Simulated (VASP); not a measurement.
# BeCdO2 (Fmm2) in VASP: relaxation of cell and atoms with PBE

Aim: the relaxation of cell and atoms of BeCdO2 with PBE.

Everything below comes from runs of VASP 6.6.1. Logs are shortened: lines on timing, memory, paths and dates and some standing lists are left out, and cuts for length are marked.

## Step 1: The cell of the first run

Symmetry: Fmm2, No. 42, orthorhombic system. The conventional cell has a = 6.005 Å, b = 6.047 Å, c = 5.635 Å, α = 90.00°, β = 90.00°, γ = 90.00°. Within 2.6 Å of Be (site symmetry mm2) lie 4 O at 1.97 to 2.17 Å and 1 Cd at 2.48 Å. Within 2.7 Å of Cd (site symmetry mm2) lie 4 O at 2.06 to 2.11 Å and 1 Be at 2.48 Å. Within 2.6 Å of O (site symmetry m) lie 2 Be at 1.97 to 2.17 Å and 2 Cd at 2.06 to 2.11 Å and 1 O at 2.52 Å.

The cell was generated, and may not be a known phase.

## Step 2: Relaxation of cell and atoms, PBE

File INCAR:

```
PREC = Accurate
ENCUT = 600
EDIFF = 1E-7
ISMEAR = 0
SIGMA = 0.15
LREAL = F
LASPH = T
NELM = 120
ALGO = Normal
ISIF = 3
LWAVE = F
LCHARG = F
GGA = PE
IBRION = 2
NSW = 36
EDIFFG = -0.08
GGA_COMPAT = F
NELMIN = 4
```

File KPOINTS:

```
Automatic mesh
0
Gamma
  4 4 4
```

File POSCAR:

```
BeCdO2
1.0
    0.0000000000      3.0233954900      2.8176922100
    3.0022501300      0.0000000000      2.8176922100
    3.0022501300      3.0233954900      0.0000000000
Be Cd O
1 1 2
Direct
    0.7210084000      0.7210084000      0.2789916000
    0.1618613300      0.1618613300      0.8381386700
    0.6614535700      0.2413215600      0.3385464300
    0.2413215600      0.6614535700      0.7586784400
```

Potentials or basis: VASP PAW PBE potentials, release 64 (Be, Cd, O).

Launch:

```console
$ cat potpaw_PBE.64/Be/POTCAR potpaw_PBE.64/Cd/POTCAR potpaw_PBE.64/O/POTCAR > POTCAR
$ mpirun -np 1 vasp_std > vasp.out
```

OUTCAR:

```text
PREC = Accurate
   ENCUT = 600
   EDIFF = 1E-7
   ISMEAR = 0
   LREAL = F
   LASPH = T
   NELM = 120
   ISIF = 3
   GGA = PE
   IBRION = 2
   NSW = 36
   EDIFFG = -0.08
   NELMIN = 4

 ion  position               nearest neighbor table
   1  0.721  0.721  0.279-   3 1.97   4 1.97   4 2.17   3 2.17   2 2.48   2 3.02   2 3.02   2 3.04
                             2 3.04
   2  0.162  0.162  0.838-   3 2.06   4 2.06   4 2.11   3 2.11   1 2.48   1 3.02   1 3.02   1 3.04
                             1 3.04
   3  0.661  0.241  0.339-   1 1.97   2 2.06   2 2.11   1 2.17
   4  0.241  0.661  0.759-   1 1.97   2 2.06   2 2.11   1 2.17

  LATTYP: Found a face centered orthorhombic cell.
 ALAT       =     5.6353844200
 B/A-ratio  =     1.0654996736
 C/A-ratio  =     1.0730041696

  Lattice vectors:

 A1 = (   3.0022501300,   3.0233954900,   0.0000000000)
 A2 = (   0.0000000000,   3.0233954900,   2.8176922100)
 A3 = (   3.0022501300,   0.0000000000,   2.8176922100)

Analysis of symmetry for initial positions (statically):
=====================================================================
 Subroutine PRICEL returns:
 Original cell was already a primitive cell.

 Routine SETGRP: Setting up the symmetry group for a
 face centered orthorhombic supercell.

 Subroutine GETGRP returns: Found  4 space group operations
 (whereof  4 operations were pure point group operations)
 out of a pool of  8 trial point group operations.

The static configuration has the point symmetry C_2v.

Analysis of symmetry for dynamics (positions and initial velocities):
=====================================================================
 Subroutine PRICEL returns:
 Original cell was already a primitive cell.

 Routine SETGRP: Setting up the symmetry group for a
 face centered orthorhombic supercell.

 Subroutine GETGRP returns: Found  4 space group operations
 (whereof  4 operations were pure point group operations)
 out of a pool of  8 trial point group operations.

The dynamic configuration has the point symmetry C_2v.

 Subroutine INISYM returns: Found  4 space group operations
 (whereof  4 operations are pure point group operations),
 and found     1 'primitive' translations

----------------------------------------------------------------------------------------
[... 82 lines left out ...]
   ISTART =      0    job   : 0-new  1-cont  2-samecut
   ICHARG =      2    charge: 1-file 2-atom 10-const
   ISPIN  =      1    spin polarized calculation?
   LNONCOLLINEAR =      F non collinear calculations
   LSORBIT =      F    spin-orbit coupling
   LASPH  =      T    aspherical Exc in radial PAW
   ENCUT  =  600.0 eV  44.10 Ry    6.64 a.u.   8.25  8.22  8.51*2*pi/ulx,y,z
   NELM   =    120;   NELMIN=  4; NELMDL= -5     # of ELM steps
   EDIFF  = 0.1E-06   stopping-criterion for ELM
   LREAL  =      F    real-space projection
   EDIFFG = -.8E-01   stopping-criterion for IOM
   NSW    =     36    number of steps for IOM
   IBRION =      2    ionic relax: 0-MD 1-quasi-New 2-CG
   NFREE  =      1    steps in history (QN), initial steepest desc. (CG)
   ISIF   =      3    stress and relaxation
   ISYM   =      2    0-nonsym 1-usesym 2-fastsym
   POTIM  = 0.5000    time-step for ionic-motion
   TEBEG  =    0.0;   TEEND  =   0.0 temperature during run
   PSTRESS=    0.0 pullay stress
   NELECT =      26.0000    total number of electrons
   NUPDOWN=      -1.0000    fix difference up-down
   EMIN   =  10.00;   EMAX   =-10.00  energy-range for DOS
   EFERMI =   0.00;   METHOD = LEGACY
   ISMEAR =     0;   SIGMA  =   0.15  broadening in eV -4-tet -1-fermi 0-gaus
   EFERMI_NEDOS =   21; number of points for ismear=-14 and -15
   IALGO  =     38    algorithm
   IMIX   =      4    mixing-type and parameters
     AMIX     =   0.40;   BMIX     =  1.00
     AMIX_MAG =   1.60;   BMIX_MAG =  1.00
  volume/ion in A,a.u.               =      12.79        86.30
  Fermi-wavevector in a.u.,A,eV,Ry     =   1.306504  2.468935 23.224510  1.706953
  Thomas-Fermi vector in A             =   2.437302
   LORBIT       =      0    0 simple, 1 ext, 2 COOP (PROOUT), +10 PAW based schemes
   GGA     = PE    functional components
   LHFCALC =     F    Hartree Fock is set to
   AEXX    =    0.0000 exact exchange contribution
   IVDW    =     0    specifies the selected vdW correction
   LEPSILON=     F    determine dielectric tensor
   LRPA    =     F    only Hartree local field effects (RPA)
 conjugate gradient relaxation of ions
 non-spin polarized calculation
 Gauss-broadening in eV      SIGMA  =   0.15
  energy-cutoff  :      600.00
  volume of cell :       51.15
 maximum number of plane-waves:      1720
 NGX is ok and might be reduce to    36
   NGX = 17   NGY = 17   NGZ = 17

--------------------------------------- Ionic step        1  -------------------------------------------

 number of electron      25.9999999 magnetization

 Free energy of the ion-electron system (eV)
  ---------------------------------------------------
  ext. energy  EPLUGINS =         0.00000000
  ---------------------------------------------------
  free energy    TOTEN  =       -16.64174302 eV

  energy without entropy =      -16.63752512  energy(sigma->0) =      -16.63963407

------------------------ aborting loop because EDIFF is reached ----------------------------------------

  FORCE on cell =-STRESS in cart. coord.  units (eV):
  Direction    XX          YY          ZZ          XY          YZ          ZX
  --------------------------------------------------------------------------------------
  -------------------------------------------------------------------------------------
  Total       -0.6723497      2.3962641      0.7078702      0.0000000      0.0000000      0.0000000
  in kB      -21.0591292     75.0550424     22.1716928      0.0000000      0.0000000      0.0000000
  external PRESSURE =      25.3892020 kB  Pullay stress =       0.0000000 kB
[... 820 lines left out ...]
      4      -7.6715      2.00000
      5      -6.9877      2.00000
      6      -6.9584      2.00000
[... 9 lines left out ...]
     16       7.4322      0.00000
     17       8.5692      0.00000

[... ionic steps 4 to 23 ...]

--------------------------------------- Ionic step       24  -------------------------------------------

 number of electron      26.0000001 magnetization

------------------------ aborting loop because EDIFF is reached ----------------------------------------
[... 71 lines left out ...]
--------------------------------------- Ionic step       26  -------------------------------------------

 number of electron      26.0000002 magnetization

 Free energy of the ion-electron system (eV)
  ---------------------------------------------------
  ext. energy  EPLUGINS =         0.00000000
  ---------------------------------------------------
  free energy    TOTEN  =       -19.18699385 eV

  energy without entropy =      -19.18694786  energy(sigma->0) =      -19.18697085

 E-fermi :  -0.2715     XC(G=0):  -8.2778

 val. band max:       -0.6048342735   @ k =   0.5000   0.5000   0.0000
 cond. band min:       0.0325212666   @ k =   0.0000   0.0000   0.0000
 fundamental gap:      0.6373555401
 Fermi energy:        -0.2714776154
[... 389 lines left out ...]
  FREE ENERGIE OF THE ION-ELECTRON SYSTEM (eV)
  ---------------------------------------------------
  free  energy   TOTEN  =       -19.1869938469 eV

  energy  without entropy=      -19.1869478615  energy(sigma->0) =      -19.18697085

 reached required accuracy - stopping structural energy minimisation
```

CONTCAR:

```text
BeCdO2
   1.00000000000000
     0.0000000000000000    3.6158630603254140    3.1234919729522770
     3.1107881356472964    0.0000000000000000    3.1234919729522770
     3.1107881356472964    3.6158630603254140    0.0000000000000000
  Be              Cd              O
     1     1     2
Direct
     0.5931682526466496    0.5931682526466496    0.4068317473533502
     0.1867118135870499    0.1867118135870499    0.8132881864129502
     0.7172157100685860    0.2885490836977195    0.2827842899314140
     0.2885490836977195    0.7172157100685860    0.7114509163022805

  0.00000000E+00  0.00000000E+00  0.00000000E+00
  0.00000000E+00  0.00000000E+00  0.00000000E+00
  0.00000000E+00  0.00000000E+00  0.00000000E+00
  0.00000000E+00  0.00000000E+00  0.00000000E+00
```

Wall time 7.3 min (1 thread of Intel Xeon 8481C, shared host); peak memory 0.22 GiB.

Results:

```yaml
Free_energy: -19.1870 eV
Relaxed_volume: 17.57 Å³/atom
Relaxed_cell: a = 4.778 Å, b = 4.408 Å, c = 4.770 Å, α = 62.60°, β = 54.99°, γ = 62.41°
Space_group_after_relaxing_to_0.1_Å: Fmm2 (No. 42)
Energy_gained_by_relaxing: 636.3 meV/atom
Ionic_steps: 26
Pressure_after_relaxing: 0.3 GPa
Largest_force_after_relaxing: 0.065 eV/Å
Band_gap_on_the_k_mesh: 0.64 eV (least direct gap 1.71 eV)
```

Forces in eV/Å, atoms in the order of the input:
```
Be   0.000  0.000 -0.065
Cd   0.000  0.000 -0.005
O   -0.053  0.000  0.035
O    0.053  0.000  0.035
```

Stress tensor (GPa, compression positive):
```
-0.03  0.00  0.00
 0.00  0.24  0.00
 0.00  0.00  0.72
```

The path:
```csv
step,energy change (eV),largest force (eV/Å),pressure (GPa),volume (Å³)
1,0.0000,2.3696,2.54,51.15
2,-0.4551,2.8445,2.42,52.65
3,-0.5816,3.7947,6.62,54.07
4,-0.7038,3.9518,6.82,54.59
5,-1.0710,4.2696,8.00,56.16
6,-1.6617,4.0641,12.41,59.37
7,-1.4233,2.0295,21.52,66.03
8,-1.7823,3.0234,17.55,62.40
9,-2.2412,1.1988,9.44,66.57
10,-2.3515,1.1221,5.21,69.62
11,-2.3567,1.1919,4.19,70.49
12,-2.4071,0.8132,2.50,70.87
13,-2.4353,0.8801,0.17,71.43
14,-2.4638,0.6200,-0.13,71.66
15,-2.4968,0.3309,-0.94,72.28
16,-2.4969,0.3299,-0.99,72.31
17,-2.5035,0.3557,-0.29,71.88
18,-2.5072,0.4255,0.70,71.28
19,-2.5112,0.3901,0.70,71.17
20,-2.5215,0.3797,0.70,70.84
21,-2.5343,0.3201,0.72,70.18
22,-2.5233,0.5668,0.91,68.87
23,-2.5365,0.2787,0.75,69.83
24,-2.5418,0.1396,0.50,69.97
25,-2.5440,0.0867,0.25,70.13
26,-2.5453,0.0646,0.31,70.27
```

Final structure:
```
Be Cd O
1.0
     0.00000    3.61586    3.12349
     3.11079    0.00000    3.12349
     3.11079    3.61586    0.00000
Be Cd O
1 1 2
Direct
  0.59317 0.59317 0.40683
  0.18671 0.18671 0.81329
  0.71722 0.28855 0.28278
  0.28855 0.71722 0.71145
```

Caveat: the k points lie up to 0.42 Å⁻¹ apart in the final cell; the volume moved by over 15 % at a fixed basis, so the end points are rough; semilocal functionals underestimate gaps, and a narrow one can read as zero; the relaxation stopped at a loose force limit of 0.08 eV/Å, so its end isn't a converged minimum. A k mesh can miss the band edges.
